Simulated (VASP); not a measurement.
# Mg2NCl (R-3m) in VASP: further runs, part 2 of 2

VASP 6.6.1. The steps go on from the part before.

## 4. Single point, LDA (strain +0.025 along x and y, +0.000 along z)

INCAR reads:

```
SYSTEM = Mg2NCl
  PREC = Accurate
  ENCUT = 520
  EDIFF = 1E-6
  ISMEAR = 0
  SIGMA = 0.05
  LREAL = .FALSE.
  LASPH = .TRUE.
  NELM = 80
  ALGO = Normal
  ISIF = 2
  LWAVE = .FALSE.
  LCHARG = .FALSE.
  NBANDS = 16
```

KPOINTS reads:

```
regular mesh
0
G
  9 9 9
  0 0 0
```

POSCAR reads:

```
Mg2NCl
1.0
    1.7021832815      0.9827559758      6.0029770000
   -1.7021832815      0.9827559758      6.0029770000
    0.0000000000     -1.9655119516      6.0029770000
Mg N Cl
2 1 1
Direct
    0.2228150000      0.2228150000      0.2228150000
    0.7771850000      0.7771850000      0.7771850000
    0.5000000000      0.5000000000      0.5000000000
    0.0000000000      0.0000000000      0.0000000000
```

Potentials or basis: VASP PAW LDA potentials, release 64 (Mg, N, Cl).

Run with:

```bash
cat potpaw_LDA.64/Mg/POTCAR potpaw_LDA.64/N/POTCAR potpaw_LDA.64/Cl/POTCAR > POTCAR
mpirun -np 1 vasp_std > vasp.out
```

OUTCAR:

```text
SYSTEM = Mg2NCl
   PREC = Accurate
   ENCUT = 520
   EDIFF = 1E-6
   ISMEAR = 0
   LREAL = .FALSE.
   LASPH = .TRUE.
   NELM = 80
   ISIF = 2

 ion  position               nearest neighbor table
   1  0.223  0.223  0.223-   3 2.21   3 2.21   3 2.21   4 2.80   4 2.80   4 2.80   2 2.82   2 2.82
                             2 2.82
   2  0.777  0.777  0.777-   3 2.21   3 2.21   3 2.21   4 2.80   4 2.80   4 2.80   1 2.82   1 2.82
                             1 2.82
   3  0.500  0.500  0.500-   1 2.21   1 2.21   2 2.21   2 2.21   1 2.21   2 2.21
   4  0.000  0.000  0.000-   2 2.80   2 2.80   1 2.80   1 2.80   2 2.80   1 2.80

  LATTYP: Found a trigonal (rhomboedric) cell.
 ALAT       =     6.3165631553
 COS(alpha) =     0.8547617687

  Lattice vectors:

 A1 = (   1.7021832815,   0.9827559758,   6.0029770000)
 A2 = (  -1.7021832815,   0.9827559758,   6.0029770000)
 A3 = (   0.0000000000,  -1.9655119516,   6.0029770000)

Analysis of symmetry for initial positions (statically):
=====================================================================
 Subroutine PRICEL returns:
 Original cell was already a primitive cell.

 Routine SETGRP: Setting up the symmetry group for a
 trigonal (rhombohedral) supercell.

 Subroutine GETGRP returns: Found 12 space group operations
 (whereof 12 operations were pure point group operations)
 out of a pool of 12 trial point group operations.

The static configuration has the point symmetry D_3d.

Analysis of symmetry for dynamics (positions and initial velocities):
=====================================================================
 Subroutine PRICEL returns:
 Original cell was already a primitive cell.

 Routine SETGRP: Setting up the symmetry group for a
 trigonal (rhombohedral) supercell.

 Subroutine GETGRP returns: Found 12 space group operations
 (whereof 12 operations were pure point group operations)
 out of a pool of 12 trial point group operations.

The dynamic configuration has the point symmetry D_3d.

 Subroutine INISYM returns: Found 12 space group operations
 (whereof 12 operations are pure point group operations),
 and found     1 'primitive' translations
[... 122 lines left out ...]
  Thomas-Fermi vector in A             =   2.187340
   LORBIT       =      0    0 simple, 1 ext, 2 COOP (PROOUT), +10 PAW based schemes
   GGA     = CA    functional components
   LHFCALC =     F    Hartree Fock is set to
   AEXX    =    0.0000 exact exchange contribution
   IVDW    =     0    specifies the selected vdW correction
   LEPSILON=     F    determine dielectric tensor
   LRPA    =     F    only Hartree local field effects (RPA)
 non-spin polarized calculation
 Gauss-broadening in eV      SIGMA  =   0.05
  energy-cutoff  :      520.00
  volume of cell :       60.25
 maximum number of plane-waves:      1649
   NGX = 23   NGY = 23   NGZ = 23

 number of electron      15.9999999 magnetization

 Free energy of the ion-electron system (eV)
  ---------------------------------------------------
  ext. energy  EPLUGINS =         0.00000000
  ---------------------------------------------------
  free energy    TOTEN  =       -20.08121974 eV

  energy without entropy =      -20.08121974  energy(sigma->0) =      -20.08121974

 E-fermi :   3.5296     XC(G=0): -10.0987

 val. band max:        3.3207809567   @ k =   0.0000   0.0000   0.0000
 cond. band min:       5.2640495664   @ k =   0.0000   0.0000   0.0000
 fundamental gap:      1.9432686097
 Fermi energy:         3.5296175607

 k-point     1 :       0.0000    0.0000    0.0000
  band No.  band energies     occupation
      1     -12.7378      2.00000
      2      -8.9356      2.00000
      3      -2.5936      2.00000
      4       1.0056      2.00000
      5       1.0056      2.00000
      6       2.5506      2.00000
[... 433 lines left out ...]
      3      -2.4409      2.00000
      4      -1.5936      2.00000
      5       0.2733      2.00000
      6       0.5387      2.00000
[... 8 lines left out ...]
     15      12.8110      0.00000
     16      14.9726      0.00000

 [... further k-points ...]

------------------------ aborting loop because EDIFF is reached ----------------------------------------

  FORCE on cell =-STRESS in cart. coord.  units (eV):
  Direction    XX          YY          ZZ          XY          YZ          ZX
  --------------------------------------------------------------------------------------
  -------------------------------------------------------------------------------------
  Total       -4.4490323     -4.4490323     -2.6096513     -0.0000000      0.0000000      0.0000000
  in kB     -118.3058434   -118.3058434    -69.3941907     -0.0000000      0.0000000      0.0000000
  external PRESSURE =    -102.0019592 kB  Pullay stress =       0.0000000 kB

 VOLUME and BASIS-vectors are now :
 -----------------------------------------------------------------------------
  energy-cutoff  :      520.00
  volume of cell :       60.25
      direct lattice vectors                 reciprocal lattice vectors
     1.702183281  0.982755976  6.002977000     0.293740401  0.169591100  0.055528004
    -1.702183281  0.982755976  6.002977000    -0.293740401  0.169591100  0.055528004
     0.000000000 -1.965511952  6.002977000     0.000000000 -0.339182199  0.055528004

 POSITION                                       TOTAL-FORCE (eV/Angst)
 -----------------------------------------------------------------------------------
      0.00000      0.00000      4.01266         0.000000     -0.000000     -0.284938
      0.00000      0.00000     13.99627         0.000000     -0.000000      0.284938
      0.00000      0.00000      9.00447         0.000000      0.000000      0.000000
      0.00000      0.00000      0.00000         0.000000     -0.000000     -0.000000
 -----------------------------------------------------------------------------------
    total drift:                                0.000000     -0.000000     -0.000000

  FREE ENERGIE OF THE ION-ELECTRON SYSTEM (eV)
  ---------------------------------------------------
  free  energy   TOTEN  =       -20.0812197424 eV

  energy  without entropy=      -20.0812197424  energy(sigma->0) =      -20.08121974
```

stdout:

```text
POSCAR found type information on POSCAR MgN Cl
 POSCAR found :  3 types and       4 ions
 scaLAPACK will be used
 LDA part: xc-table for (Slater(with rela. corr.)+CA(PZ))
 , standard interpolation
 POSCAR, INCAR and KPOINTS ok, starting setup
 FFT: planning ... GRIDC
 FFT: planning ... GRID_SOFT
 FFT: planning ... GRID
 WAVECAR not read
 entering main loop
```

Wall time 1.9 min (1 thread of Intel Xeon 6975P-C (Granite Rapids), shared host); peak memory 0.31 GiB.

What came out:

* Free energy: -20.0812 eV
* Pressure: -10.2 GPa
* Largest force: 0.285 eV/Å
* Band gap on the k mesh: 1.94 eV

Forces on the atoms (eV/Å):
```
Mg   0.000  0.000 -0.285
Mg   0.000  0.000  0.285
N    0.000  0.000  0.000
Cl   0.000  0.000  0.000
```

Stress tensor (GPa, compression positive):
```
-11.83   0.00   0.00
  0.00 -11.83   0.00
  0.00   0.00  -6.94
```

Levels at points of the mesh, in eV from the valence-band top:
| k point | band 5 | band 6 | band 7 | band 8 | band 9 | band 10 | band 11 | band 12 |
| --- | --- | --- | --- | --- | --- | --- | --- | --- |
| (0.00, 0.00, 0.00) | -2.32 | -0.77 | 0.00 | 0.00 | 1.94 | 4.92 | 7.96 | 8.92 |

Caveat: the cell differs from its parent crystal (strain +0.025 along x and y, +0.000 along z); the cell stands under tension.

## 5. Single point, LDA (strain +0.050 along x and y, -0.025 along z)

INCAR reads:

```
PREC     = Accurate       # precision mode
ENCUT    = 520            # plane-wave cutoff, eV
EDIFF    = 1E-6           # SCF threshold, eV
ISMEAR   = 0              # smearing method
SIGMA    = 0.05           # smearing width, eV
LREAL    = False          # projectors in reciprocal space
LASPH    = True           # aspherical terms in the spheres
NELM     = 80             # most SCF steps
ALGO     = Normal         # electronic algorithm
ISIF     = 2              # what is computed and relaxed
LWAVE    = False          # write WAVECAR
LCHARG   = False          # write CHGCAR
NBANDS   = 16             # bands
```

KPOINTS reads:

```
regular mesh
0
Gamma
  9 9 9
```

POSCAR reads:

```
Mg2NCl
1.0
    1.7436999469      1.0067256337      5.8529025750
   -1.7436999469      1.0067256337      5.8529025750
    0.0000000000     -2.0134512675      5.8529025750
Mg N Cl
2 1 1
Direct
    0.2228150000      0.2228150000      0.2228150000
    0.7771850000      0.7771850000      0.7771850000
    0.5000000000      0.5000000000      0.5000000000
    0.0000000000      0.0000000000      0.0000000000
```

Run with:

```bash
cat potpaw_LDA.64/Mg/POTCAR potpaw_LDA.64/N/POTCAR potpaw_LDA.64/Cl/POTCAR > POTCAR
mpirun -np 1 vasp_std > vasp.out
```

It took 2 min on 1 thread of Intel Xeon 6975P-C (Granite Rapids), shared host; peak memory 0.31 GiB.

Results (log left out):

```
Free energy            : -19.8838 eV
Pressure               : -11.8 GPa
Largest force          : 0.185 eV/Å
Band gap on the k mesh : 1.94 eV
```

Forces on the atoms (eV/Å):
```
Mg   0.000  0.000 -0.185
Mg   0.000  0.000  0.185
N    0.000  0.000  0.000
Cl   0.000  0.000  0.000
```

Stress tensor (GPa, compression positive):
```
-15.47   0.00   0.00
  0.00 -15.47   0.00
  0.00   0.00  -4.31
```

Levels at points of the mesh, in eV from the valence-band top:
| k point | band 5 | band 6 | band 7 | band 8 | band 9 | band 10 | band 11 | band 12 |
| --- | --- | --- | --- | --- | --- | --- | --- | --- |
| (0.00, 0.00, 0.00) | -2.45 | -0.40 | 0.00 | 0.00 | 1.94 | 4.61 | 8.13 | 8.61 |

Caveat: the cell differs from its parent crystal (strain +0.050 along x and y, -0.025 along z); the stress differs along the axes, from -15 to -4 GPa.

## 6. Single point, LDA (strain +0.050 along x and y, +0.000 along z)

INCAR reads:

```
SYSTEM = Mg2NCl
PREC = Accurate
ENCUT = 520
EDIFF = 1E-7
ISMEAR = 0
SIGMA = 0.05
LREAL = .False.
LASPH = .True.
NELM = 80
ALGO = Normal
ISIF = 2
LWAVE = .False.
LCHARG = .False.
GGA = CA
NBANDS = 16
```

KPOINTS reads:

```
regular mesh
0
Gamma
  9 9 9
  0 0 0
```

POSCAR reads:

```
Mg2NCl
1.0
    1.7436999469      1.0067256337      6.0029770000
   -1.7436999469      1.0067256337      6.0029770000
    0.0000000000     -2.0134512675      6.0029770000
Mg N Cl
2 1 1
Direct
    0.2228150000      0.2228150000      0.2228150000
    0.7771850000      0.7771850000      0.7771850000
    0.5000000000      0.5000000000      0.5000000000
    0.0000000000      0.0000000000      0.0000000000
```

Potentials or basis: VASP PAW LDA potentials, release 64 (Mg, N, Cl).

Run with:

```bash
cat potpaw_LDA.64/Mg/POTCAR potpaw_LDA.64/N/POTCAR potpaw_LDA.64/Cl/POTCAR > POTCAR
mpirun -np 1 vasp_std > vasp.out
```

Run time: 2.1 min. Hardware: 1 thread of Intel Xeon 6975P-C (Granite Rapids), shared host; peak memory 0.32 GiB.

The run converged. Its results:

| Quantity | Value |
| --- | --- |
| Free energy | -19.8262 eV |
| Pressure | -12.9 GPa |
| Largest force | 0.343 eV/Å |
| Band gap on the k mesh | 1.72 eV |

Forces in eV/Å, atoms in the order of the input:
```
Mg   0.000  0.000 -0.343
Mg   0.000  0.000  0.343
N    0.000  0.000  0.000
Cl   0.000  0.000  0.000
```

Stress tensor (GPa, compression positive):
```
-15.55   0.00   0.00
  0.00 -15.55   0.00
  0.00   0.00  -7.45
```

Levels at points of the mesh, in eV from the valence-band top:
| k point | band 6 | band 7 | band 8 | band 9 | band 10 | band 11 |
| --- | --- | --- | --- | --- | --- | --- |
| (0.00, 0.00, 0.00) | -0.58 | 0.00 | 0.00 | 1.72 | 4.64 | 7.72 |

Caveat: the cell differs from its parent crystal (strain +0.050 along x and y, +0.000 along z); the stress differs along the axes, from -16 to -7 GPa. A k mesh can miss the band edges.

## 7. Summary

| cell | gap on the mesh (eV) | pressure (GPa) | largest force (eV/Å) |
| --- | --- | --- | --- |
| a = 6.588 Å, angles 29.2°, 4 atoms | 1.52 | -9.5 | 0.59 |
| a = 6.048 Å, angles 33.5°, 4 atoms | 2.16 | -10.5 | 0.03 |
| a = 6.317 Å, angles 31.3°, 4 atoms | 1.94 | -10.2 | 0.28 |
| a = 6.190 Å, angles 32.7°, 4 atoms | 1.94 | -11.8 | 0.19 |
| a = 6.332 Å, angles 32.0°, 4 atoms | 1.72 | -12.9 | 0.34 |

Alike in all rows: task single point; level LDA; potentials or basis VASP PAW LDA potentials, release 64 (Mg, N, Cl); no spin polarisation; k mesh 9 × 9 × 9; cutoff (eV) 520; smearing gaussian 0.05 eV.

Caveats: the stress differs along the axes, from -14 to -7 GPa (at least some runs); the stress differs along the axes, from -15 to -1 GPa (at least some runs); the cell stands under tension (at least some runs); the stress differs along the axes, from -15 to -4 GPa (at least some runs); the stress differs along the axes, from -16 to -7 GPa (at least some runs).

Total energies depend on the potentials used, so only differences within one code and one set of settings carry meaning.
